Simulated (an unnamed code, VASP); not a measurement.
# Si62P: VASP beside the unnamed code

```
Si P
1.0
    10.86000    0.00000    0.00000
     0.00000   10.86000    0.00000
     0.00000    0.00000   10.86000
Si P
62 1
Direct
  0.49895 0.00039 0.00009
  0.74715 0.25237 0.00103
  0.87243 0.37819 0.12669
  0.87608 0.11911 0.37666
  0.00176 0.00223 0.00089
  0.12602 0.12779 0.12647
  0.24638 0.25034 0.99888
  0.37695 0.37686 0.12755
  0.50309 0.49952 0.00234
  0.62402 0.62646 0.12188
  0.75012 0.74989 0.00275
  0.87270 0.87436 0.12293
  0.24749 0.99421 0.25371
  0.37279 0.12564 0.37620
  0.50342 0.24739 0.24902
  0.62275 0.37335 0.36992
  0.75078 0.49916 0.25082
  0.87692 0.63046 0.37748
  0.49913 0.99792 0.50108
  0.62375 0.12402 0.62571
  0.75263 0.24648 0.50072
  0.87489 0.37776 0.62650
  0.74909 0.99833 0.75067
  0.87719 0.12303 0.87296
  0.99745 0.50298 0.00160
  0.12261 0.62485 0.12292
  0.24629 0.74413 0.99803
  0.37480 0.87520 0.12462
  0.00411 0.25277 0.24642
  0.12671 0.37711 0.37764
  0.25063 0.50069 0.25022
  0.37264 0.62403 0.37366
  0.50231 0.75119 0.25059
  0.62444 0.87577 0.37942
  0.99967 0.00019 0.49927
  0.13222 0.12852 0.62951
  0.24956 0.24606 0.49940
  0.37862 0.37516 0.62607
  0.50167 0.49906 0.50052
  0.62819 0.62319 0.62434
  0.74652 0.74618 0.50267
  0.87447 0.87541 0.62695
  0.24855 0.99786 0.74650
  0.37316 0.12309 0.87292
  0.49953 0.25021 0.75481
  0.62209 0.37327 0.87958
  0.74461 0.49706 0.75046
  0.87783 0.62660 0.87273
  0.00131 0.75136 0.25107
  0.12595 0.87299 0.37363
  0.00044 0.49939 0.49953
  0.12700 0.62200 0.63002
  0.25139 0.74848 0.49944
  0.37216 0.87243 0.62581
  0.00124 0.24813 0.75260
  0.12539 0.37485 0.87259
  0.25059 0.49819 0.74846
  0.37831 0.62304 0.87389
  0.49873 0.74663 0.74761
  0.62538 0.87193 0.87102
  0.99779 0.74986 0.75367
  0.12094 0.87477 0.87281
  0.62099 0.12670 0.11981
```

Alike in both runs: task relaxation of the atoms; functional LDA; k mesh 1 × 1 × 1; occupations gaussian, width 0.02 eV; collinear spin.

```csv
,VASP,unnamed code
version,VASP 6.6.1,unnamed code
potentials or method,"VASP PAW LDA potentials, release 64 (Si, P)","scalar-relativistic, plane waves, PAW"
plane-wave cutoff (eV),520,420
valence electrons in the cell,253,253
```

```csv
,VASP,unnamed code,unnamed code less VASP
net moment per atom (μB),0.02,0.02,0.000
size of the moment on the site where the two differ most (μB),0.08,0.11,+0.031
```

The unnamed code warns that its potentials were made for another functional, while VASP's fit it. LDA's correlation is that of Perdew and Zunger in VASP and of Perdew and Wang (1992) in the unnamed code. Site moments also hang on the region over which each program counts them.

How long it took:

|  | VASP | unnamed code |
| --- | --- | --- |
| wall time | not given | 173 s |
| run on | 1 MPI rank | 4 threads |
| processor | AMD EPYC 7R13 (Zen 3) | Arm Neoverse V2 |
| GPUs | 1 NVIDIA H100 GPU | none |
| launch command | `mpirun -np 1 vasp_gam > vasp.out` | `dft run input.yaml --threads 4 --pin off --max-ram 10240MiB --backend cpu --events-out ev --progress --plain --runs-dir out` |

Each time is that of a single run on a host shared with other jobs, which can slow it. The unnamed code's time covers its whole relaxation, of 13 steps. The unnamed code was a development build.
